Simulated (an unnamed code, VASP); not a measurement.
SnTe in VASP and in the unnamed code

```xyz
4
Lattice="5.4274 0.0000 0.0000 -2.7137 4.7002 0.0000 0.0000 0.0000 6.5100" Properties=species:S:1:pos:R:3 pbc="T T T"
Sn    0.0000    3.1335   -0.3302
Sn    2.7137    1.5667    2.9248
Te    0.0000    3.1335    2.7715
Te    2.7137    1.5667    6.0265
```

Alike in both runs: functional PBE; k mesh 6 × 6 × 4; occupations gaussian, width 0.02 eV; no spin polarisation.

The unnamed code relaxed the structure, and its values are those at the end. VASP's run is a single point on that final structure, the one shown.

|  | VASP | unnamed code |
| --- | --- | --- |
| version | VASP 6.6.1 | unnamed code |
| potentials or method | VASP PAW PBE potentials, release 64 (Sn_d, Te), cutoff 520 eV | scalar-relativistic, plane waves, PAW |
| valence electrons in the cell | 40 | 60 |

|  | VASP | unnamed code | unnamed code less VASP |
| --- | --- | --- | --- |
| gap on the k mesh at the Fermi level (eV) | 0.63 | 0.63 | 0.000 |
| least direct gap on the mesh (eV) | 0.63 | 0.63 | 0.000 |
| pressure (GPa) | 0.0 | 0.0 | +0.01 |

With one functional, cell and mesh, what is left measures potentials, basis and numerics. VASP's potentials hold 40 valence electrons a cell and the unnamed code's 60, so a difference there can come from the potentials and not from the codes.

Spin-orbit coupling is off throughout.

Cost of the runs:

- unnamed code: 35 s of wall time on 1 thread of an Arm Neoverse V1, started by `dft run input.yaml --threads 1 --pin off --max-ram 2560MiB --backend cpu --events-out ev --progress --plain --runs-dir out`.

Each time is that of a single run on a host shared with other jobs, which can slow it. The unnamed code's time covers its whole relaxation, of 3 steps. The unnamed code was a development build. These times show the scale of the cost.
